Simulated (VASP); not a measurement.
Crystal: InTeO2.

```
CELL_PARAMETERS angstrom
3.65684 0.00000 0.00000
-1.82842 3.16692 0.00000
0.00000 -2.11128 6.43796
ATOMIC_POSITIONS crystal
In 0.50000 0.00000 0.50000
O 0.10610 0.21220 0.31830
O 0.89390 0.78780 0.68170
Te 0.00000 0.00000 0.00000
```

Base run:

- Program: VASP 6.6.1
- Functional: r2SCAN
- Dispersion: D4
- Potentials or basis: VASP PAW PBE potentials, release 64 (In_d, O, Te)
- Cutoff: 660 eV
- k mesh: 6 × 6 × 6
- Occupations: tetrahedron
- Spin: no spin polarisation

Its results: band gap on the k mesh zero (an odd number of electrons rules out a gap without spin polarisation); pressure -6.6 GPa; largest force 2.600 eV/Å.

Task: The run is repeated on the same cell with these changes: dispersion from D4 to none; occupations from tetrahedron to fermi-dirac, width 0.1 eV. What comes out?

Result: Band gap on the k mesh zero (an odd number of electrons rules out a gap without spin polarisation); pressure -6.1 GPa; largest force 2.622 eV/Å.

Caveats: the PAW data sets were made with another functional, which shifts forces and pressure a little; spin-orbit coupling is left out, which moves the levels of the heavy elements; an odd number of electrons without spin polarisation forces a metal; a magnetic or distorted state may lie lower; the stress differs along the axes, from -15 to 9 GPa (at least some runs); tetrahedron occupations give inexact forces and stress in metals (at least some runs); the stress differs along the axes, from -14 to 10 GPa (at least some runs).

Wall-clock times with 4 atoms in the input: r2SCAN+D4 single point, 2.6 min; r2SCAN single point, 3.1 min. They ran on one MPI rank of Intel Xeon 6975P-C (Granite Rapids). Launch command: `mpirun -np 1 vasp_std > vasp.out`. Each time covers all that its run computed. The hosts were shared with other jobs.
